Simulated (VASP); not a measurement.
# Be4TeSe3 (P4/mmm) in VASP: relaxation of cell and atoms with PBE

Aim: the relaxation of cell and atoms of Be4TeSe3 with PBE.

Everything below comes from runs of VASP 6.6.1. Logs are shortened: lines on timing, memory, paths and dates and some standing lists are left out, and cuts for length are marked.

## Step 1: The cell of the first run

The structure is tetragonal, space group P4/mmm (No. 123). The conventional cell has a = 3.812 Å, b = 3.812 Å, c = 10.802 Å, α = 90.00°, β = 90.00°, γ = 90.00°. Within 3.5 Å of Be (site symmetry 4mm) lie 1 Te at 2.67 Å and 5 Se at 2.70 to 2.73 Å. Within 3.6 Å of Be (site symmetry 4/mmm) lie 4 Te at 2.70 Å and 2 Se at 2.70 Å. Within 3.6 Å of Be (site symmetry 4/mmm) lie 6 Se at 2.70 Å. Within 3.5 Å of Te (site symmetry 4/mmm) lie 6 Be at 2.67 to 2.70 Å. Within 3.6 Å of Se (site symmetry 4mm) lie 6 Be at 2.70 Å. Within 3.6 Å of Se (site symmetry 4/mmm) lie 6 Be at 2.70 to 2.73 Å.

The cell was generated, and may not be a known phase.

## Step 2: Relaxation of cell and atoms, PBE

Contents of INCAR:

```
PREC = Accurate
ENCUT = 600
EDIFF = 1E-7
ISMEAR = 0
SIGMA = 0.15
LREAL = False
LASPH = True
NELM = 120
ALGO = Normal
ISIF = 3
LWAVE = False
LCHARG = False
GGA = PE
IBRION = 2
NSW = 36
EDIFFG = -0.08
GGA_COMPAT = False
NELMIN = 4
```

Contents of KPOINTS:

```
regular mesh
0
Gamma
  3 3 1
```

Contents of POSCAR:

```
Be4TeSe3
1.0
    3.8115773000      0.0000000000      0.0000000000
    0.0000000000      3.8115773000      0.0000000000
    0.0000000000      0.0000000000     10.8015243400
Be Te Se
4 1 3
Direct
    0.0000000000      0.0000000000      0.2470706600
    0.5000000000      0.5000000000      0.0000000000
    0.0000000000      0.0000000000      0.7529293400
    0.5000000000      0.5000000000      0.5000000000
    0.0000000000      0.0000000000      0.0000000000
    0.5000000000      0.5000000000      0.7503884400
    0.0000000000      0.0000000000      0.5000000000
    0.5000000000      0.5000000000      0.2496115600
```

Potentials or basis: VASP PAW PBE potentials, release 64 (Be, Te, Se).

Launch:

```sh
$ cat potpaw_PBE.64/Be/POTCAR potpaw_PBE.64/Te/POTCAR potpaw_PBE.64/Se/POTCAR > POTCAR
$ mpirun -np 1 vasp_std > vasp.out
```

OUTCAR:

```text
PREC = Accurate
   ENCUT = 600
   EDIFF = 1E-7
   ISMEAR = 0
   LREAL = False
   LASPH = True
   NELM = 120
   ISIF = 3
   GGA = PE
   IBRION = 2
   NSW = 36
   EDIFFG = -0.08
   NELMIN = 4

 ion  position               nearest neighbor table
   1  0.000  0.000  0.247-   5 2.67
   2  0.500  0.500  0.000-   5 2.70   5 2.70   5 2.70   5 2.70
   3  0.000  0.000  0.753-   5 2.67
   4  0.500  0.500  0.500-
   5  0.000  0.000  0.000-   1 2.67   3 2.67   2 2.70   2 2.70   2 2.70   2 2.70
   6  0.500  0.500  0.750-
   7  0.000  0.000  0.500-
   8  0.500  0.500  0.250-

  LATTYP: Found a simple tetragonal cell.
 ALAT       =     3.8115773000
 C/A-ratio  =     2.8338725650

  Lattice vectors:

 A1 = (   3.8115773000,   0.0000000000,   0.0000000000)
 A2 = (   0.0000000000,   3.8115773000,   0.0000000000)
 A3 = (   0.0000000000,   0.0000000000,  10.8015243400)

Analysis of symmetry for initial positions (statically):
=====================================================================
 Subroutine PRICEL returns:
 Original cell was already a primitive cell.

 Routine SETGRP: Setting up the symmetry group for a
 simple tetragonal supercell.

 Subroutine GETGRP returns: Found 16 space group operations
 (whereof 16 operations were pure point group operations)
 out of a pool of 16 trial point group operations.

The static configuration has the point symmetry D_4h.

Analysis of symmetry for dynamics (positions and initial velocities):
=====================================================================
 Subroutine PRICEL returns:
 Original cell was already a primitive cell.

 Routine SETGRP: Setting up the symmetry group for a
 simple tetragonal supercell.

 Subroutine GETGRP returns: Found 16 space group operations
 (whereof 16 operations were pure point group operations)
 out of a pool of 16 trial point group operations.

The dynamic configuration has the point symmetry D_4h.

 Subroutine INISYM returns: Found 16 space group operations
 (whereof 16 operations are pure point group operations),
 and found     1 'primitive' translations

----------------------------------------------------------------------------------------

                                     Primitive cell

  volume of cell :     156.9259

  direct lattice vectors                    reciprocal lattice vectors
     3.811577300  0.000000000  0.000000000     0.262358578  0.000000000  0.000000000
     0.000000000  3.811577300  0.000000000     0.000000000  0.262358578  0.000000000
     0.000000000  0.000000000 10.801524340     0.000000000  0.000000000  0.092579526

  length of vectors
     3.811577300  3.811577300 10.801524340     0.262358578  0.262358578  0.092579526

  position of ions in fractional coordinates (direct lattice)
     0.000000000  0.000000000  0.247070660
     0.500000000  0.500000000  0.000000000
     0.000000000  0.000000000  0.752929340
     0.500000000  0.500000000  0.500000000
     0.000000000  0.000000000  0.000000000
     0.500000000  0.500000000  0.750388440
     0.000000000  0.000000000  0.500000000
     0.500000000  0.500000000  0.249611560

  ion indices of the primitive-cell ions
   primitive index   ion index
                 1           1
                 2           2
                 3           3
                 4           4
                 5           5
                 6           6
                 7           7
                 8           8

----------------------------------------------------------------------------------------

 KPOINTS: regular mesh

Automatic generation of k-mesh.
 Grid dimensions read from file:
 generate k-points for:    3    3    1

 Generating k-lattice:

  Cartesian coordinates                     Fractional coordinates (reciprocal lattice)
     0.087452859  0.000000000  0.000000000     0.333333333  0.000000000  0.000000000
     0.000000000  0.087452859  0.000000000     0.000000000  0.333333333  0.000000000
     0.000000000  0.000000000  0.092579526     0.000000000  0.000000000  1.000000000

  Length of vectors
     0.087452859  0.087452859  0.092579526

  Shift w.r.t. Gamma in fractional coordinates (k-lattice)
     0.000000000  0.000000000  0.000000000

 Subroutine IBZKPT returns following result:
 ===========================================

 Found      3 irreducible k-points:

 Following reciprocal coordinates:
            Coordinates               Weight
  0.000000  0.000000  0.000000      1.000000
  0.333333  0.000000  0.000000      4.000000
  0.333333  0.333333  0.000000      4.000000
   k-points           NKPTS =      3   k-points in BZ     NKDIM =      3   number of bands    NBANDS=     21
   number of dos      NEDOS =    301   number of ions     NIONS =      8
   total plane-waves  NPLWV =  81000
   dimension x,y,z NGX =    30 NGY =   30 NGZ =   90
   dimension x,y,z NGXF=    60 NGYF=   60 NGZF=  180
   ions per type =               4   1   3
   NGX,Y,Z   is equivalent  to a cutoff of  13.08, 13.08, 13.85 a.u.
   NGXF,Y,Z  is equivalent  to a cutoff of  26.17, 26.17, 27.70 a.u.
 SYSTEM =  unknown system
   PREC   = accura    normal or accurate (medium, high low for compatibility)
   ISTART =      0    job   : 0-new  1-cont  2-samecut
   ICHARG =      2    charge: 1-file 2-atom 10-const
   ISPIN  =      1    spin polarized calculation?
   LNONCOLLINEAR =      F non collinear calculations
   LSORBIT =      F    spin-orbit coupling
   LASPH  =      T    aspherical Exc in radial PAW
   ENCUT  =  600.0 eV  44.10 Ry    6.64 a.u.   7.61  7.61 21.57*2*pi/ulx,y,z
   NELM   =    120;   NELMIN=  4; NELMDL= -5     # of ELM steps
   EDIFF  = 0.1E-06   stopping-criterion for ELM
   LREAL  =      F    real-space projection
   EDIFFG = -.8E-01   stopping-criterion for IOM
   NSW    =     36    number of steps for IOM
   IBRION =      2    ionic relax: 0-MD 1-quasi-New 2-CG
   NFREE  =      1    steps in history (QN), initial steepest desc. (CG)
   ISIF   =      3    stress and relaxation
   ISYM   =      2    0-nonsym 1-usesym 2-fastsym
   POTIM  = 0.5000    time-step for ionic-motion
   TEBEG  =    0.0;   TEEND  =   0.0 temperature during run
   PSTRESS=    0.0 pullay stress
   NELECT =      32.0000    total number of electrons
   NUPDOWN=      -1.0000    fix difference up-down
   EMIN   =  10.00;   EMAX   =-10.00  energy-range for DOS
   EFERMI =   0.00;   METHOD = LEGACY
   ISMEAR =     0;   SIGMA  =   0.15  broadening in eV -4-tet -1-fermi 0-gaus
   EFERMI_NEDOS =   21; number of points for ismear=-14 and -15
   IALGO  =     38    algorithm
   IMIX   =      4    mixing-type and parameters
     AMIX     =   0.40;   BMIX     =  1.00
     AMIX_MAG =   1.60;   BMIX_MAG =  1.00
  volume/ion in A,a.u.               =      19.62       132.37
  Fermi-wavevector in a.u.,A,eV,Ry     =   0.963592  1.820925 12.633147  0.928510
  Thomas-Fermi vector in A             =   2.093151
   LORBIT       =      0    0 simple, 1 ext, 2 COOP (PROOUT), +10 PAW based schemes
   GGA     = PE    functional components
   LHFCALC =     F    Hartree Fock is set to
   AEXX    =    0.0000 exact exchange contribution
   IVDW    =     0    specifies the selected vdW correction
   LEPSILON=     F    determine dielectric tensor
   LRPA    =     F    only Hartree local field effects (RPA)
 conjugate gradient relaxation of ions
 non-spin polarized calculation
 Gauss-broadening in eV      SIGMA  =   0.15
  energy-cutoff  :      600.00
  volume of cell :      156.93
 maximum number of plane-waves:      5261
 NGX is ok and might be reduce to    30
   NGX = 15   NGY = 15   NGZ = 43

--------------------------------------- Ionic step        1  -------------------------------------------

 number of electron      32.0000001 magnetization

 Free energy of the ion-electron system (eV)
  ---------------------------------------------------
  ext. energy  EPLUGINS =         0.00000000
  ---------------------------------------------------
  free energy    TOTEN  =       -27.76616864 eV

  energy without entropy =      -27.73618894  energy(sigma->0) =      -27.75117879

 E-fermi :   4.0454     XC(G=0):  -9.3562

 val. band max:        3.9738667494   @ k =   0.3333   0.0000   0.0000
 cond. band min:       4.4724496600   @ k =   0.3333   0.3333   0.0000
 fundamental gap:      0.4985829106
 Fermi energy:         4.0454038912

 k-point     1 :       0.0000    0.0000    0.0000
  band No.  band energies     occupation
      1      -9.3050      2.00000
      2      -8.7504      2.00000
      3      -8.4204      2.00000
      4      -7.3239      2.00000
      5      -1.0971      2.00000
      6       0.7319      2.00000
[... 180 lines left out ...]
  FREE ENERGIE OF THE ION-ELECTRON SYSTEM (eV)
  ---------------------------------------------------
  free  energy   TOTEN  =       -28.8153835452 eV

  energy  without entropy=      -28.7853888925  energy(sigma->0) =      -28.80038622

 E-fermi :   6.1084     XC(G=0): -10.1153

 val. band max:        6.1000267833   @ k =   0.0000   0.0000   0.0000
 cond. band min:       6.7437779321   @ k =   0.3333   0.3333   0.0000
 fundamental gap:      0.6437511488
 Fermi energy:         6.1084387732

 k-point     1 :       0.0000    0.0000    0.0000
  band No.  band energies     occupation
      1      -8.7630      2.00000
      2      -7.7252      2.00000
      3      -7.3668      2.00000
      4      -5.3827      2.00000
      5      -0.4035      2.00000
      6       1.7586      2.00000
[... 46 lines left out ...]
      5       0.0230      2.00000
      6       0.0376      2.00000
[... 13 lines left out ...]
     20       9.8311      0.00000
     21      10.7011      0.00000

[... ionic steps 4 to 8 ...]

--------------------------------------- Ionic step        9  -------------------------------------------

 number of electron      31.9999998 magnetization

------------------------ aborting loop because EDIFF is reached ----------------------------------------

  FORCE on cell =-STRESS in cart. coord.  units (eV):
  Direction    XX          YY          ZZ          XY          YZ          ZX
  --------------------------------------------------------------------------------------
  -------------------------------------------------------------------------------------
  Total       -0.2681802     -0.2681802      0.1005320      0.0000000     -0.0000000      0.0000000
  in kB       -3.2049421     -3.2049421      1.2014274      0.0000000     -0.0000000      0.0000000
  external PRESSURE =      -1.7361523 kB  Pullay stress =       0.0000000 kB
[... 69 lines left out ...]
  energy  without entropy=      -29.1041380462  energy(sigma->0) =      -29.11442550

--------------------------------------- Ionic step       11  -------------------------------------------

 number of electron      31.9999996 magnetization

 Free energy of the ion-electron system (eV)
  ---------------------------------------------------
  ext. energy  EPLUGINS =         0.00000000
  ---------------------------------------------------
  free energy    TOTEN  =       -29.12683393 eV

  energy without entropy =      -29.10621101  energy(sigma->0) =      -29.11652247

 E-fermi :   5.7146     XC(G=0):  -9.9772

 val. band max:        5.7108622382   @ k =   0.0000   0.0000   0.0000
 cond. band min:       6.3273057570   @ k =   0.3333   0.3333   0.0000
 fundamental gap:      0.6164435188
 Fermi energy:         5.7145640394

 k-point     1 :       0.0000    0.0000    0.0000
  band No.  band energies     occupation
      1      -8.9257      2.00000
      2      -7.9073      2.00000
      3      -7.4854      2.00000
      4      -5.7285      2.00000
      5      -0.5445      2.00000
      6       1.3886      2.00000
[... 96 lines left out ...]
  FREE ENERGIE OF THE ION-ELECTRON SYSTEM (eV)
  ---------------------------------------------------
  free  energy   TOTEN  =       -29.1268339279 eV

  energy  without entropy=      -29.1062110066  energy(sigma->0) =      -29.11652247

 reached required accuracy - stopping structural energy minimisation
```

Wall time 3.3 min (1 thread of Intel Xeon 8481C, shared host); peak memory 0.29 GiB.

What came out:

- Free energy: -29.1268 eV
- Relaxed volume: 16.71 Å³/atom
- Relaxed cell: a = 3.776 Å, b = 3.776 Å, c = 9.375 Å, α = 90.00°, β = 90.00°, γ = 90.00°
- Space group after relaxing (to 0.1 Å): P4/mmm (No. 123)
- Energy gained by relaxing: 170.1 meV/atom
- Ionic steps: 11
- Pressure after relaxing: 0.0 GPa
- Largest force after relaxing: 0.039 eV/Å
- Band gap on the k mesh: zero (filled and empty bands touch)

Forces on the atoms (eV/Å):
```
Be   0.000  0.000  0.039
Be   0.000  0.000  0.000
Be   0.000  0.000 -0.039
Be   0.000  0.000  0.000
Te   0.000  0.000  0.000
Se   0.000  0.000  0.005
Se   0.000  0.000  0.000
Se   0.000  0.000 -0.005
```

The path:
```csv
step,energy change (eV),largest force (eV/Å),pressure (GPa),volume (Å³)
1,0.0000,0.3912,-9.77,156.93
2,-1.0459,0.7299,0.05,131.24
3,-1.0492,0.7500,0.78,130.07
4,-1.1700,0.6644,0.98,129.92
5,-1.3042,0.3081,2.85,129.20
6,-1.3079,0.3078,2.33,129.37
7,-1.3089,0.3101,2.52,129.30
8,-1.3426,0.1929,-1.32,136.44
9,-1.3523,0.2272,-0.17,134.07
10,-1.3585,0.1122,-0.10,133.88
11,-1.3607,0.0386,-0.01,133.69
```

Final structure:
```
Be Te Se
1.0
     3.77627    0.00000    0.00000
     0.00000    3.77627    0.00000
     0.00000    0.00000    9.37497
Be Te Se
4 1 3
Cartesian
  0.0000 0.0000 2.4783
  1.8881 1.8881 0.0000
  0.0000 0.0000 6.8966
  1.8881 1.8881 4.6875
  0.0000 0.0000 0.0000
  1.8881 1.8881 6.9506
  0.0000 0.0000 4.6875
  1.8881 1.8881 2.4244
```

Levels at points of the mesh, in eV from the Fermi level:
| k point | band 13 | band 14 | band 15 | band 16 | band 17 | band 18 | band 19 | band 20 |
| --- | --- | --- | --- | --- | --- | --- | --- | --- |
| (0.00, 0.00, 0.00) | -2.16 | -1.66 | -0.91 | 0.00 | 0.00 | 2.57 | 2.64 | 2.87 |

Caveat: the k points lie up to 0.67 Å⁻¹ apart in the final cell; semilocal functionals underestimate gaps, and a narrow one can read as zero; spin-orbit coupling is left out, which moves the levels of the heavy elements; the relaxation stopped at a loose force limit of 0.08 eV/Å, so its end isn't a converged minimum.

The gap in the log of VASP goes by the Fermi energy; the results here count the filled bands.